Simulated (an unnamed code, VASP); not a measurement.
# Two plane-wave programs on SnSeO

```
Sn O Se
1.0
     3.42897    0.00000    0.00000
    -1.71448    3.04571    0.00000
     0.00000    0.00000   29.29934
Sn O Se
1 1 1
Direct
  0.99785 0.99569 0.31586
  0.33461 0.66923 0.34688
  0.66754 0.33508 0.25879
```

Change from the starting cell: uniaxial_x strain -2.5%.

Alike in both runs: task single point; functional HSE06; k mesh 6 × 6 × 1; occupations fermi-dirac, width 0.02 eV; no spin polarisation.

|  | VASP | unnamed code |
| --- | --- | --- |
| version | VASP 6.6.1 | unnamed code |
| potentials or method | VASP PAW PBE potentials, release 64 (Sn_d, O, Se) | plane waves, PAW |
| plane-wave cutoff (eV) | 520 | 420 |
| valence electrons in the cell | 26 | 36 |

The unnamed code gave:

- rms of the force components (eV/Å): 0.100

Estimate VASP's values.

rms of the force components (eV/Å): 0.112.

Atom by atom the forces differ by 0.025 eV/Å (rms over components). VASP's potentials hold 26 valence electrons a cell and the unnamed code's 36, so a difference there can come from the potentials and not from the codes. The unnamed code's warnings: stress exchange threshold loose, stress scf threshold loose.
